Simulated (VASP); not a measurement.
BP:

```
P B
1.0
     3.20885    0.00000    0.00000
     1.60443    2.77895    0.00000
     1.60443    0.92632    2.62002
P B
1 1
Direct
  0.74601 0.76494 0.74784
  0.99461 0.98490 0.05095
```

This cell differs from its parent crystal: atoms moved at random.

```yaml
Program: VASP 6.6.1
Task: relaxation of the atoms
Functional: LDA
Potentials_or_basis: VASP PAW LDA potentials, release 64 (P, B)
Cutoff: 450 eV
k_mesh: 8 × 8 × 8
Occupations: methfessel-paxton, width 0.05 eV
Spin: collinear spin
Starting_moments: "[0.5, 0.0] μB"
```

At the start: pressure -3.1 GPa; volume 11.68 Å³/atom.

Question: How do energy, volume and symmetry change on relaxing?

Answer: Over 6 steps the energy falls by 112.4 meV/atom at a fixed cell; space group R3m (No. 160, to 0.1 Å) before, F-43m (No. 216, to 0.1 Å); moment 0.00 μB per cell.

Step by step:
```
step  energy change (eV)  largest force (eV/Å)  pressure (GPa)
   1              0.0000                3.2546           -3.06
   2             -0.0094                2.2559           -3.39
   3             -0.2220                0.3312           -5.24
   4             -0.2237                0.2080           -5.26
   5             -0.2248                0.0243           -5.27
   6             -0.2248                0.0079           -5.27
```

Final structure:
```
P B
1.0
     3.20885    0.00000    0.00000
     1.60443    2.77895    0.00000
     1.60443    0.92632    2.62002
P B
1 1
Cartesian
  4.8371 2.8013 2.0287
  4.8373 2.8013 0.0641
```

Caveat: the cell differs from its parent crystal (atoms moved at random).

Run time: a run of the LDA relaxation behind this (2 atoms in its input) took 64 s on 4 MPI ranks of AMD EPYC 7R13 (Zen 3). The command was `mpirun -np 4 vasp_std > vasp.out`. The host was shared, so the time is rough.
